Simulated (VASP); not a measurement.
# HgTe (Cmcm) in VASP: a series of runs, part 2 of 2

VASP 6.6.1. Earlier steps stand in the parts before.

## Step 4: Single point, PBEsol (strain +0.050 along x and y, +0.000 along z)

INCAR reads:

```
  ALGO = Normal
  EDIFF = 1E-7
  ENCUT = 520
  GGA = PS
  ISIF = 2
  ISMEAR = 0
  LASPH = True
  LCHARG = False
  LREAL = False
  LWAVE = False
  NBANDS = 26
  NELM = 100
  PREC = Accurate
  SIGMA = 0.15
```

KPOINTS reads:

```
k-points
0
Gamma
  12 12 8
```

POSCAR reads:

```
HgTe
1.0
    3.1495226473     -3.1501420463      0.0000000000
    3.1495226473      3.1501420463      0.0000000000
    0.0000000000      0.0000000000      6.0086701413
Hg Te
2 2
Direct
    0.2498182349      0.7501817651      0.7500000000
    0.7501817651      0.2498182349      0.2500000000
    0.7498667075      0.2501332925      0.7500000000
    0.2501332925      0.7498667075      0.2500000000
```

Potentials or basis: VASP PAW PBE potentials, release 64 (Hg, Te).

The run is started by

```
> cat potpaw_PBE.64/Hg/POTCAR potpaw_PBE.64/Te/POTCAR > POTCAR
> mpirun -np 1 vasp_std > vasp.out
```

OUTCAR:

```text
EDIFF = 1E-7
   ENCUT = 520
   GGA = PS
   ISIF = 2
   ISMEAR = 0
   LASPH = True
   LREAL = False
   NELM = 100
   PREC = Accurate

 ion  position               nearest neighbor table
   1  0.250  0.750  0.750-   4 3.00   4 3.00   3 3.15   3 3.15   3 3.15   3 3.15
   2  0.750  0.250  0.250-   3 3.00   3 3.00   4 3.15   4 3.15   4 3.15   4 3.15
   3  0.750  0.250  0.750-   2 3.00   2 3.00   1 3.15   1 3.15   1 3.15   1 3.15
   4  0.250  0.750  0.250-   1 3.00   1 3.00   2 3.15   2 3.15   2 3.15   2 3.15

  LATTYP: Found a base centered orthorhombic cell.
 ALAT       =     6.2990452946
 B/A-ratio  =     1.0001966644
 C/A-ratio  =     0.9539017201

  Lattice vectors:

 A1 = (   3.1495226473,  -3.1501420463,   0.0000000000)
 A2 = (   3.1495226473,   3.1501420463,   0.0000000000)
 A3 = (   0.0000000000,   0.0000000000,   6.0086701413)

Analysis of symmetry for initial positions (statically):
=====================================================================
 Subroutine PRICEL returns:
 Original cell was already a primitive cell.

 Routine SETGRP: Setting up the symmetry group for a
 base centered orthorhombic supercell.

 Subroutine GETGRP returns: Found  8 space group operations
 (whereof  4 operations were pure point group operations)
 out of a pool of  8 trial point group operations.

The static configuration has the point symmetry C_2h.
 The point group associated with its full space group is D_2h.

Analysis of symmetry for dynamics (positions and initial velocities):
=====================================================================
 Subroutine PRICEL returns:
 Original cell was already a primitive cell.

 Routine SETGRP: Setting up the symmetry group for a
 base centered orthorhombic supercell.

 Subroutine GETGRP returns: Found  8 space group operations
 (whereof  4 operations were pure point group operations)
 out of a pool of  8 trial point group operations.

The dynamic configuration has the point symmetry C_2h.
 The point group associated with its full space group is D_2h.

 Subroutine INISYM returns: Found  8 space group operations
 (whereof  4 operations are pure point group operations),
 and found     1 'primitive' translations

----------------------------------------------------------------------------------------

                                     Primitive cell

  volume of cell :     119.2294

  direct lattice vectors                    reciprocal lattice vectors
     3.149522647 -3.150142046  0.000000000     0.158754216 -0.158723001  0.000000000
     3.149522647  3.150142046  0.000000000     0.158754216  0.158723001  0.000000000
     0.000000000  0.000000000  6.008670141     0.000000000  0.000000000  0.166426177

  length of vectors
     4.454535646  4.454535646  6.008670141     0.224490295  0.224490295  0.166426177

  position of ions in fractional coordinates (direct lattice)
     0.249818235  0.750181765  0.750000000
     0.750181765  0.249818235  0.250000000
     0.749866707  0.250133293  0.750000000
     0.250133293  0.749866707  0.250000000

  ion indices of the primitive-cell ions
   primitive index   ion index
                 1           1
                 2           2
                 3           3
                 4           4

[... 28 lines left out ...]
  0.000000  0.000000  0.000000      1.000000
  0.083333  0.000000  0.000000      4.000000
  0.166667 -0.000000  0.000000      4.000000
  0.250000 -0.000000  0.000000      4.000000
  0.333333  0.000000  0.000000      4.000000
  0.416667  0.000000  0.000000      4.000000
[... 16 lines left out ...]
  0.500000  0.166667  0.000000      4.000000
 -0.416667  0.166667  0.000000      4.000000
 [... further k-points ...]
   k-points           NKPTS =    215   k-points in BZ     NKDIM =    215   number of bands    NBANDS=     26
   number of dos      NEDOS =    301   number of ions     NIONS =      4
   total plane-waves  NPLWV =  62208
   dimension x,y,z NGX =    36 NGY =   36 NGZ =   48
   dimension x,y,z NGXF=    72 NGYF=   72 NGZF=   96
   ions per type =               2   2
   NGX,Y,Z   is equivalent  to a cutoff of  13.44, 13.44, 13.28 a.u.
   NGXF,Y,Z  is equivalent  to a cutoff of  26.87, 26.87, 26.56 a.u.
 SYSTEM =  unknown system
   PREC   = accura    normal or accurate (medium, high low for compatibility)
   ISTART =      0    job   : 0-new  1-cont  2-samecut
   ICHARG =      2    charge: 1-file 2-atom 10-const
   ISPIN  =      1    spin polarized calculation?
   LNONCOLLINEAR =      F non collinear calculations
   LSORBIT =      F    spin-orbit coupling
   LASPH  =      T    aspherical Exc in radial PAW
   ENCUT  =  520.0 eV  38.22 Ry    6.18 a.u.   8.28  8.28 11.17*2*pi/ulx,y,z
   NELM   =    100;   NELMIN=  2; NELMDL= -5     # of ELM steps
   EDIFF  = 0.1E-06   stopping-criterion for ELM
   LREAL  =      F    real-space projection
   EDIFFG = 0.1E-05   stopping-criterion for IOM
   NSW    =      0    number of steps for IOM
   IBRION =     -1    ionic relax: 0-MD 1-quasi-New 2-CG
   NFREE  =      0    steps in history (QN), initial steepest desc. (CG)
   ISIF   =      2    stress and relaxation
   ISYM   =      2    0-nonsym 1-usesym 2-fastsym
   POTIM  = 0.5000    time-step for ionic-motion
   TEBEG  =    0.0;   TEEND  =   0.0 temperature during run
   PSTRESS=    0.0 pullay stress
   NELECT =      36.0000    total number of electrons
   NUPDOWN=      -1.0000    fix difference up-down
   EMIN   =  10.00;   EMAX   =-10.00  energy-range for DOS
   EFERMI =   0.00;   METHOD = LEGACY
   ISMEAR =     0;   SIGMA  =   0.15  broadening in eV -4-tet -1-fermi 0-gaus
   EFERMI_NEDOS =   21; number of points for ismear=-14 and -15
   IALGO  =     38    algorithm
   IMIX   =      4    mixing-type and parameters
     AMIX     =   0.40;   BMIX     =  1.00
     AMIX_MAG =   1.60;   BMIX_MAG =  1.00
  volume/ion in A,a.u.               =      29.81       201.15
  Fermi-wavevector in a.u.,A,eV,Ry     =   1.098284  2.075455 16.411720  1.206227
  Thomas-Fermi vector in A             =   2.234659
   LORBIT       =      0    0 simple, 1 ext, 2 COOP (PROOUT), +10 PAW based schemes
   GGA     = PS    functional components
   LHFCALC =     F    Hartree Fock is set to
   AEXX    =    0.0000 exact exchange contribution
   IVDW    =     0    specifies the selected vdW correction
   LEPSILON=     F    determine dielectric tensor
   LRPA    =     F    only Hartree local field effects (RPA)
 non-spin polarized calculation
 Gauss-broadening in eV      SIGMA  =   0.15
  energy-cutoff  :      520.00
  volume of cell :      119.23
 maximum number of plane-waves:      3238
 NGX is ok and might be reduce to    36

 number of electron      35.9999992 magnetization

 Free energy of the ion-electron system (eV)
  ---------------------------------------------------
  ext. energy  EPLUGINS =         0.00000000
  ---------------------------------------------------
  free energy    TOTEN  =        -8.24863466 eV

  energy without entropy =       -8.21814668  energy(sigma->0) =       -8.23339067

 E-fermi :   3.6889     XC(G=0):  -9.8079

 val. band max:        3.6774352246   @ k =   0.4167   0.0000   0.5000
 cond. band min:       3.6932059330   @ k =   0.5000   0.5000   0.2500
 fundamental gap:      0.0157707084
 Fermi energy:         3.6888763474

 k-point     1 :       0.0000    0.0000    0.0000
  band No.  band energies     occupation
      1      -8.0461      2.00000
      2      -7.0441      2.00000
      3      -2.8477      2.00000
      4      -2.8271      2.00000
      5      -2.7875      2.00000
      6      -2.7872      2.00000
[... 685 lines left out ...]
     25      10.0029      0.00000
     26      10.5467      0.00000

 [... further k-points ...]

------------------------ aborting loop because EDIFF is reached ----------------------------------------

  FORCE on cell =-STRESS in cart. coord.  units (eV):
  Direction    XX          YY          ZZ          XY          YZ          ZX
  --------------------------------------------------------------------------------------
  -------------------------------------------------------------------------------------
  Total       -3.3512712     -3.3514472     -2.2964481      0.0000000      0.0000000      0.0000000
  in kB      -45.0336268    -45.0359913    -30.8591516      0.0000000      0.0000000      0.0000000
  external PRESSURE =     -40.3095899 kB  Pullay stress =       0.0000000 kB

 VOLUME and BASIS-vectors are now :
 -----------------------------------------------------------------------------
  energy-cutoff  :      520.00
  volume of cell :      119.23
      direct lattice vectors                 reciprocal lattice vectors
     3.149522647 -3.150142046  0.000000000     0.158754216 -0.158723001  0.000000000
     3.149522647  3.150142046  0.000000000     0.158754216  0.158723001  0.000000000
     0.000000000  0.000000000  6.008670141     0.000000000  0.000000000  0.166426177

 POSITION                                       TOTAL-FORCE (eV/Angst)
 -----------------------------------------------------------------------------------
      3.14952      1.57622      4.50650         0.000000     -0.000079     -0.000000
      3.14952     -1.57622      1.50217         0.000000      0.000079      0.000000
      3.14952     -1.57423      4.50650         0.000000     -0.000664     -0.000000
      3.14952      1.57423      1.50217         0.000000      0.000664     -0.000000
 -----------------------------------------------------------------------------------
    total drift:                               -0.000000     -0.000000     -0.000000

  FREE ENERGIE OF THE ION-ELECTRON SYSTEM (eV)
  ---------------------------------------------------
  free  energy   TOTEN  =        -8.2486346601 eV

  energy  without entropy=       -8.2181466779  energy(sigma->0) =       -8.23339067
```

stdout:

```text
POSCAR found type information on POSCAR HgTe
 POSCAR found :  2 types and       4 ions
 scaLAPACK will be used
 -----------------------------------------------------------------------------
|                                                                             |
|                                                                             |
|     You enforced a specific xc type in the INCAR file but a different       |
|     I HOPE YOU KNOW WHAT YOU ARE DOING!                                     |
|                                                                             |
 -----------------------------------------------------------------------------

 LDA part: xc-table for (Slater+PW92), standard interpolation
 POSCAR, INCAR and KPOINTS ok, starting setup
 FFT: planning ... GRIDC
 FFT: planning ... GRID_SOFT
 FFT: planning ... GRID
 WAVECAR not read
 entering main loop
```

It took 3.3 min on 1 thread of Intel Xeon 6975P-C (Granite Rapids), shared host; peak memory 0.67 GiB.

What came out:

```yaml
Free_energy: -8.2486 eV
Pressure: -4.0 GPa
Band_gap_on_the_k_mesh: zero (bands 18 and 19 overlap by 2.15 eV)
```

Levels at points of the mesh, in eV from the Fermi level:
```csv
k point,band 16,band 17,band 18,band 19,band 20,band 21
"(0.00, 0.00, 0.00)",-2.17,-1.18,-0.85,-0.51,-0.51,4.70
"(0.50, 0.00, 0.00)",-2.38,-0.13,-0.13,1.72,1.72,4.13
"(0.50, 0.50, 0.00)",-2.61,-2.27,-2.27,-1.80,-1.80,4.93
"(0.00, 0.00, 0.50)",-1.31,-1.31,-1.31,1.35,1.35,5.47
"(0.50, 0.00, 0.50)",0.12,0.35,0.35,2.58,2.58,3.49
"(0.50, 0.50, 0.50)",-2.90,-2.90,-2.90,2.16,2.16,4.87
```

Caveat: the cell differs from its parent crystal (strain +0.050 along x and y, +0.000 along z); the cell stands under tension; the PAW data sets were made with another functional, which shifts forces and pressure a little; spin-orbit coupling is left out, which moves the levels of the heavy elements.

## Step 5: Summary

```tsv
cell	gap on the mesh (eV)	pressure (GPa)
a = 4.136, b = 4.136, c = 6.309 Å, 4 atoms	none	1.1
a = 4.348, b = 4.348, c = 5.708 Å, 4 atoms	none	1.2
a = 4.455, b = 4.455, c = 6.009 Å, 4 atoms	none	-4.0
```

Alike in all rows: task single point; level PBEsol; potentials or basis VASP PAW PBE potentials, release 64 (Hg, Te); no spin polarisation; k mesh 12 × 12 × 8; cutoff (eV) 520; smearing gaussian 0.15 eV.

Caveats: the PAW data sets were made with another functional, which shifts forces and pressure a little; spin-orbit coupling is left out, which moves the levels of the heavy elements; the stress differs along the axes, from -1 to 5 GPa (at least some runs); the cell stands under tension (at least some runs).

Total energies depend on the potentials used, so only differences within one code and one set of settings carry meaning.

The gap in the log of VASP goes by the Fermi energy; the results here count the filled bands.